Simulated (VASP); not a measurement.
# GaP (Imm2) in VASP: single point with r2SCAN

Aim: the single point of GaP with r2SCAN.

Everything below comes from runs of VASP 6.6.1. Logs are shortened: lines on timing, memory, paths and dates and some standing lists are left out, and cuts for length are marked.

### 1 The cell of the first run

It takes space group Imm2 (No. 44, orthorhombic). The conventional cell has a = 3.823 Å, b = 4.074 Å, c = 5.762 Å, α = 90.00°, β = 90.00°, γ = 90.00°. Ga (site symmetry mm2) has 4 P at 2.41 to 2.48 Å within 3.2 Å. P (site symmetry mm2) has 4 Ga at 2.41 to 2.48 Å within 3.2 Å.

### 2 Single point, r2SCAN

POSCAR

```
GaP
1.0
    4.0740339221      0.0000000000      0.0000000000
    0.0000000000      5.7615540508      0.0000000000
    0.0000000000      0.0000000000      3.8231909252
Ga P
2 2
Direct
    0.0000000000      0.0029366104      0.0000000000
    0.5000000000      0.5029366104      0.5000000000
    0.5000000000      0.2470633896      0.0000000000
    0.0000000000      0.7470633896      0.5000000000
```

INCAR.step1

```
SYSTEM = GaP
PREC     = Accurate       ! precision mode
ENCUT    = 550            ! plane-wave cutoff, eV
ISMEAR   = 0              ! smearing method
SIGMA    = 0.02           ! smearing width, eV
LREAL    = .FALSE.        ! projectors in reciprocal space
LASPH    = .TRUE.         ! aspherical terms in the spheres
NELM     = 120            ! most SCF steps
NBANDS   = 26             ! bands
GGA      = PE             ! functional
ALGO     = Normal         ! electronic algorithm
EDIFF    = 1E-5           ! SCF threshold, eV
LWAVE    = .TRUE.         ! write WAVECAR
LCHARG   = .FALSE.        ! write CHGCAR
GGA_COMPAT= .FALSE.
```

INCAR.step2

```
SYSTEM = GaP
PREC     = Accurate       ! precision mode
ENCUT    = 550            ! plane-wave cutoff, eV
EDIFF    = 1E-6           ! SCF threshold, eV
ISMEAR   = 0              ! smearing method
SIGMA    = 0.02           ! smearing width, eV
LREAL    = .FALSE.        ! projectors in reciprocal space
LASPH    = .TRUE.         ! aspherical terms in the spheres
NELM     = 120            ! most SCF steps
ALGO     = Normal         ! electronic algorithm
ISIF     = 2              ! what is computed and relaxed
LWAVE    = .FALSE.        ! write WAVECAR
LCHARG   = .FALSE.        ! write CHGCAR
METAGGA  = R2SCAN         ! meta-GGA
LMIXTAU  = .TRUE.       
NBANDS   = 26             ! bands
ISTART   = 1            
GGA_COMPAT= .FALSE.
```

KPOINTS

```
Automatic mesh
0
G
  8 6 8
  0 0 0
```

Potentials or basis: VASP PAW PBE potentials, release 64 (Ga_d, P).

Launch:

```console
$ cat potpaw_PBE.64/Ga_d/POTCAR potpaw_PBE.64/P/POTCAR > POTCAR
$ cp INCAR.step1 INCAR
$ mpirun -np 1 vasp_std > vasp.out
$ cp INCAR.step2 INCAR
$ mpirun -np 1 vasp_std > vasp.out
```

OUTCAR:

```text
SYSTEM = GaP
   PREC = Accurate
   ENCUT = 550
   EDIFF = 1E-6
   ISMEAR = 0
   LREAL = .FALSE.
   LASPH = .TRUE.
   NELM = 120
   ISIF = 2
   METAGGA = R2SCAN
   ISTART = 1

 ion  position               nearest neighbor table
   1  0.000  0.003  0.000-   4 2.41   4 2.41   3 2.48   3 2.48
   2  0.500  0.503  0.500-   3 2.41   3 2.41   4 2.48   4 2.48
   3  0.500  0.247  0.000-   2 2.41   2 2.41   1 2.48   1 2.48
   4  0.000  0.747  0.500-   1 2.41   1 2.41   2 2.48   2 2.48

  LATTYP: Found a simple orthorhombic cell.
 ALAT       =     3.8231909252
 B/A-ratio  =     1.0656108998
 C/A-ratio  =     1.5070013932

  Lattice vectors:

 A1 = (   0.0000000000,   0.0000000000,   3.8231909252)
 A2 = (   4.0740339221,   0.0000000000,   0.0000000000)
 A3 = (   0.0000000000,   5.7615540508,   0.0000000000)

Analysis of symmetry for initial positions (statically):
=====================================================================
 Subroutine PRICEL returns following result:

  LATTYP: Found a body centered orthorhombic cell.
 ALAT       =     3.8231909252
 B/A-ratio  =     1.0656108998
 C/A-ratio  =     1.5070013932

  Lattice vectors:

 A1 = (  -2.0370169610,  -2.8807770254,  -1.9115954626)
 A2 = (   2.0370169610,  -2.8807770254,   1.9115954626)
 A3 = (  -2.0370169610,   2.8807770254,   1.9115954626)

   2 primitive cells build up your supercell.

 Routine SETGRP: Setting up the symmetry group for a
 simple orthorhombic supercell.

 Subroutine GETGRP returns: Found  4 space group operations
 (whereof  4 operations were pure point group operations)
 out of a pool of  8 trial point group operations.

The static configuration has the point symmetry C_2v.

Analysis of symmetry for dynamics (positions and initial velocities):
=====================================================================
 Subroutine PRICEL returns following result:

  LATTYP: Found a body centered orthorhombic cell.
 ALAT       =     3.8231909252
 B/A-ratio  =     1.0656108998
 C/A-ratio  =     1.5070013932

  Lattice vectors:

 A1 = (  -2.0370169610,  -2.8807770254,  -1.9115954626)
 A2 = (   2.0370169610,  -2.8807770254,   1.9115954626)
 A3 = (  -2.0370169610,   2.8807770254,   1.9115954626)

   2 primitive cells build up your supercell.

 Routine SETGRP: Setting up the symmetry group for a
 simple orthorhombic supercell.

 Subroutine GETGRP returns: Found  4 space group operations
 (whereof  4 operations were pure point group operations)
 out of a pool of  8 trial point group operations.

The dynamic configuration has the point symmetry C_2v.

 Subroutine INISYM returns: Found  4 space group operations
 (whereof  4 operations are pure point group operations),
 and found     2 'primitive' translations

----------------------------------------------------------------------------------------

                                     Primitive cell

  volume of cell :      44.8704

  direct lattice vectors                    reciprocal lattice vectors
    -2.037016961 -2.880777025 -1.911595463    -0.245456965 -0.173564283  0.000000000
     2.037016961 -2.880777025  1.911595463     0.000000000 -0.173564283  0.261561617
    -2.037016961  2.880777025  1.911595463    -0.245456965  0.000000000  0.261561617

  length of vectors
     4.012793489  4.012793489  4.012793489     0.300622158  0.313909286  0.358697088

  position of ions in fractional coordinates (direct lattice)
     0.997063390  0.997063390  0.000000000
     0.252936610  0.752936610  0.500000000

  ion indices of the primitive-cell ions
   primitive index   ion index
                 1           1
                 2           3

----------------------------------------------------------------------------------------

 KPOINTS: Automatic mesh

Automatic generation of k-mesh.
 Grid dimensions read from file:
 generate k-points for:    8    6    8

 Generating k-lattice:

  Cartesian coordinates                     Fractional coordinates (reciprocal lattice)
     0.030682121  0.000000000  0.000000000     0.125000000  0.000000000  0.000000000
     0.000000000  0.028927381  0.000000000     0.000000000  0.166666667  0.000000000
     0.000000000  0.000000000  0.032695202     0.000000000  0.000000000  0.125000000

  Length of vectors
     0.030682121  0.028927381  0.032695202

  Shift w.r.t. Gamma in fractional coordinates (k-lattice)
     0.000000000  0.000000000  0.000000000

 Subroutine IBZKPT returns following result:
 ===========================================

 Found    100 irreducible k-points:

 Following reciprocal coordinates:
            Coordinates               Weight
  0.000000  0.000000  0.000000      1.000000
  0.125000  0.000000  0.000000      2.000000
  0.250000  0.000000  0.000000      2.000000
  0.375000  0.000000  0.000000      2.000000
  0.500000  0.000000  0.000000      1.000000
  0.000000  0.166667  0.000000      2.000000
[... 16 lines left out ...]
  0.250000  0.000000  0.125000      4.000000
  0.375000  0.000000  0.125000      4.000000
 [... further k-points ...]
   k-points           NKPTS =    100   k-points in BZ     NKDIM =    100   number of bands    NBANDS=     26
   number of dos      NEDOS =    301   number of ions     NIONS =      4
   total plane-waves  NPLWV =  46080
   dimension x,y,z NGX =    32 NGY =   48 NGZ =   30
   dimension x,y,z NGXF=    64 NGYF=   96 NGZF=   60
   ions per type =               2   2
   NGX,Y,Z   is equivalent  to a cutoff of  13.06, 13.85, 13.05 a.u.
   NGXF,Y,Z  is equivalent  to a cutoff of  26.12, 27.70, 26.09 a.u.
 SYSTEM =  GaP
   PREC   = accura    normal or accurate (medium, high low for compatibility)
   ISTART =      1    job   : 0-new  1-cont  2-samecut
   ICHARG =      0    charge: 1-file 2-atom 10-const
   ISPIN  =      1    spin polarized calculation?
   LNONCOLLINEAR =      F non collinear calculations
   LSORBIT =      F    spin-orbit coupling
   LASPH  =      T    aspherical Exc in radial PAW
   ENCUT  =  550.0 eV  40.42 Ry    6.36 a.u.   7.79 11.02  7.31*2*pi/ulx,y,z
   NELM   =    120;   NELMIN=  2; NELMDL=  0     # of ELM steps
   EDIFF  = 0.1E-05   stopping-criterion for ELM
   LREAL  =      F    real-space projection
   EDIFFG = 0.1E-04   stopping-criterion for IOM
   NSW    =      0    number of steps for IOM
   IBRION =     -1    ionic relax: 0-MD 1-quasi-New 2-CG
   NFREE  =      0    steps in history (QN), initial steepest desc. (CG)
   ISIF   =      2    stress and relaxation
   ISYM   =      2    0-nonsym 1-usesym 2-fastsym
   POTIM  = 0.5000    time-step for ionic-motion
   TEBEG  =    0.0;   TEEND  =   0.0 temperature during run
   PSTRESS=    0.0 pullay stress
   NELECT =      36.0000    total number of electrons
   NUPDOWN=      -1.0000    fix difference up-down
   EMIN   =  10.00;   EMAX   =-10.00  energy-range for DOS
   EFERMI =   0.00;   METHOD = LEGACY
   ISMEAR =     0;   SIGMA  =   0.02  broadening in eV -4-tet -1-fermi 0-gaus
   EFERMI_NEDOS =   21; number of points for ismear=-14 and -15
   IALGO  =     38    algorithm
   IMIX   =      4    mixing-type and parameters
     AMIX     =   0.40;   BMIX     =  1.00
     AMIX_MAG =   1.60;   BMIX_MAG =  1.00
  volume/ion in A,a.u.               =      22.44       151.40
  Fermi-wavevector in a.u.,A,eV,Ry     =   1.207384  2.281626 19.834263  1.457777
  Thomas-Fermi vector in A             =   2.343024
   LORBIT       =      0    0 simple, 1 ext, 2 COOP (PROOUT), +10 PAW based schemes
   METAGGA = R2SCAN    functional components
   LHFCALC =     F    Hartree Fock is set to
   AEXX    =    0.0000 exact exchange contribution
   IVDW    =     0    specifies the selected vdW correction
   LEPSILON=     F    determine dielectric tensor
   LRPA    =     F    only Hartree local field effects (RPA)
 non-spin polarized calculation
 Gauss-broadening in eV      SIGMA  =   0.02
  energy-cutoff  :      550.00
  volume of cell :       89.74
 maximum number of plane-waves:      2660
 NGX is ok and might be reduce to    32
   NGX = 15   NGY = 23   NGZ = 15

 number of electron      36.0000021 magnetization

 Free energy of the ion-electron system (eV)
  ---------------------------------------------------
  ext. energy  EPLUGINS =         0.00000000
  ---------------------------------------------------
  free energy    TOTEN  =       -42.62432795 eV

  energy without entropy =      -42.62432795  energy(sigma->0) =      -42.62432795

 E-fermi :   3.8537     XC(G=0): -10.0575

 val. band max:        3.7414349031   @ k =   0.0000   0.0000   0.0000
 cond. band min:       4.8057931521   @ k =   0.0000   0.0000   0.0000
 fundamental gap:      1.0643582490
 Fermi energy:         3.8537039458

 k-point     1 :       0.0000    0.0000    0.0000
  band No.  band energies     occupation
      1     -11.4918      2.00000
      2     -11.4059      2.00000
      3     -11.3986      2.00000
      4     -11.3932      2.00000
      5     -11.3556      2.00000
      6     -11.3418      2.00000
[... 18 lines left out ...]
     25      12.4561      0.00000
     26      13.3081      0.00000

 k-point     2 :       0.1250    0.0000    0.0000
  band No.  band energies     occupation
      1     -11.4879      2.00000
      2     -11.4051      2.00000
      3     -11.3973      2.00000
      4     -11.3969      2.00000
      5     -11.3571      2.00000
      6     -11.3467      2.00000
[... 18 lines left out ...]
     25      12.9496      0.00000
     26      13.0814      0.00000

 k-point     3 :       0.2500    0.0000    0.0000
  band No.  band energies     occupation
      1     -11.4781      2.00000
      2     -11.4173      2.00000
      3     -11.3933      2.00000
      4     -11.3920      2.00000
      5     -11.3616      2.00000
      6     -11.3569      2.00000
[... 572 lines left out ...]
 k-point    23 :       0.2500    0.0000    0.1250
  band No.  band energies     occupation
      1     -11.4769      2.00000
      2     -11.4285      2.00000
      3     -11.3899      2.00000
      4     -11.3835      2.00000
      5     -11.3672      2.00000
      6     -11.3528      2.00000
[... 18 lines left out ...]
     25      10.6463      0.00000
     26      11.1307      0.00000

 k-point    24 :       0.3750    0.0000    0.1250
  band No.  band energies     occupation
      1     -11.4675      2.00000
      2     -11.4441      2.00000
      3     -11.3829      2.00000
      4     -11.3761      2.00000
      5     -11.3731      2.00000
      6     -11.3598      2.00000
[... 18 lines left out ...]
     25      10.1961      0.00000
     26      11.4735      0.00000

 [... further k-points ...]

------------------------ aborting loop because EDIFF is reached ----------------------------------------

  FORCE on cell =-STRESS in cart. coord.  units (eV):
  Direction    XX          YY          ZZ          XY          YZ          ZX
  --------------------------------------------------------------------------------------
  -------------------------------------------------------------------------------------
  Total       -5.6393522     -5.0377577     -1.2224783      0.0000000      0.0000000      0.0000000
  in kB     -100.6814669    -89.9409745    -21.8253623      0.0000000      0.0000000      0.0000000
  external PRESSURE =     -70.8159345 kB  Pullay stress =       0.0000000 kB

 VOLUME and BASIS-vectors are now :
 -----------------------------------------------------------------------------
  energy-cutoff  :      550.00
  volume of cell :       89.74
      direct lattice vectors                 reciprocal lattice vectors
     4.074033922  0.000000000  0.000000000     0.245456965  0.000000000  0.000000000
     0.000000000  5.761554051  0.000000000     0.000000000  0.173564283  0.000000000
     0.000000000  0.000000000  3.823190925     0.000000000  0.000000000  0.261561617

 POSITION                                       TOTAL-FORCE (eV/Angst)
 -----------------------------------------------------------------------------------
      0.00000      0.01692      0.00000        -0.000000     -0.030751     -0.000000
      2.03702      2.89770      1.91160        -0.000000     -0.030751     -0.000000
      2.03702      1.42347      0.00000         0.000000      0.030751      0.000000
      0.00000      4.30425      1.91160         0.000000      0.030751      0.000000
 -----------------------------------------------------------------------------------
    total drift:                                0.000000      0.029713      0.000011

  FREE ENERGIE OF THE ION-ELECTRON SYSTEM (eV)
  ---------------------------------------------------
  free  energy   TOTEN  =       -42.6243279460 eV

  energy  without entropy=      -42.6243279460  energy(sigma->0) =      -42.62432795
```

Run time: 4.8 min. Hardware: 1 thread of Intel Xeon 6975P-C (Granite Rapids), shared host; peak memory 0.36 GiB.

What came out:

```
Free energy            : -42.6243 eV
Pressure               : -7.1 GPa
Largest force          : 0.031 eV/Å
Band gap on the k mesh : 1.06 eV
```

Forces on the atoms (eV/Å):
```
Ga   0.000 -0.031  0.000
Ga   0.000 -0.031  0.000
P    0.000  0.031  0.000
P    0.000  0.031  0.000
```

Levels at points of the mesh, in eV from the valence-band top:
```csv
k point,band 14,band 15,band 16,band 17,band 18,band 19,band 20,band 21,band 22,band 23
"(0.00, 0.00, 0.00)",-2.91,-2.22,-0.44,-0.40,0.00,1.06,1.54,2.54,3.54,4.12
"(0.50, 0.00, 0.00)",-5.57,-3.49,-3.49,-0.99,-0.99,3.59,3.59,5.55,5.55,6.05
"(0.00, 0.50, 0.00)",-4.10,-1.98,-1.98,-1.36,-1.36,2.30,2.30,3.70,3.70,6.45
"(0.50, 0.50, 0.00)",-6.59,-1.37,-1.37,-0.94,-0.94,1.65,1.65,4.79,4.79,5.19
"(0.00, 0.00, 0.50)",-5.59,-3.40,-3.40,-1.42,-1.42,2.76,2.76,5.36,5.36,5.61
"(0.50, 0.00, 0.50)",-6.69,-2.79,-2.79,-2.78,-2.78,1.76,1.76,1.78,1.78,9.86
"(0.00, 0.50, 0.50)",-6.52,-1.49,-1.49,-1.36,-1.36,1.14,1.14,4.64,4.64,4.66
"(0.50, 0.50, 0.50)",-6.53,-3.51,-3.51,-3.33,-3.33,4.31,4.31,4.54,4.54,5.68
```

Caveat: the cell stands under tension; the PAW data sets were made with another functional, which shifts forces and pressure a little.
